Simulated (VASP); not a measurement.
Write the native input for VASP 6.6.1 that does the following.

| Item | Value |
| --- | --- |
| Task | single point |
| Functional | PBE |
| Potentials or basis | VASP PAW PBE potentials, release 64 (N) |
| Cutoff | 520 eV |
| k mesh | 20 × 20 × 20 |
| Occupations | fermi-dirac, width 0.05 eV |
| Spin | no spin polarisation |
| Dipole correction | no |
| Further INCAR settings | ALGO = Normal; EDIFF = 1e-07; NBANDS = 8 |

The structure of N lies in POSCAR:

```
N
1.0
    0.0000000000      1.5605616460      1.5605616460
    1.5605616460      0.0000000000      1.5605616460
    1.5605616460      1.5605616460      0.0000000000
N
1
Direct
    0.0000000000      0.0000000000      0.0000000000
```

The input as run:

INCAR

```
PREC = Accurate
ENCUT = 520
EDIFF = 1E-7
ISMEAR = -1
SIGMA = 0.05
LREAL = F
LASPH = T
NELM = 100
ALGO = Normal
ISIF = 2
LWAVE = F
LCHARG = T
GGA = PE
LELF = T
LVHAR = T
NBANDS = 8
```

KPOINTS

```
Automatic mesh
0
Gamma
  20 20 20
```

Potentials or basis: VASP PAW PBE potentials, release 64 (N).

Command:

```bash
$ cat potpaw_PBE.64/N/POTCAR > POTCAR
$ mpirun -np 1 vasp_std > vasp.out
```

It gave:

* Pressure: -0.2 GPa
* Band gap on the k mesh: zero (an odd number of electrons rules out a gap without spin polarisation)

Run time: 10 s on 1 thread of Intel Xeon 8259CL, on a shared host, peak memory 0.12 GiB.
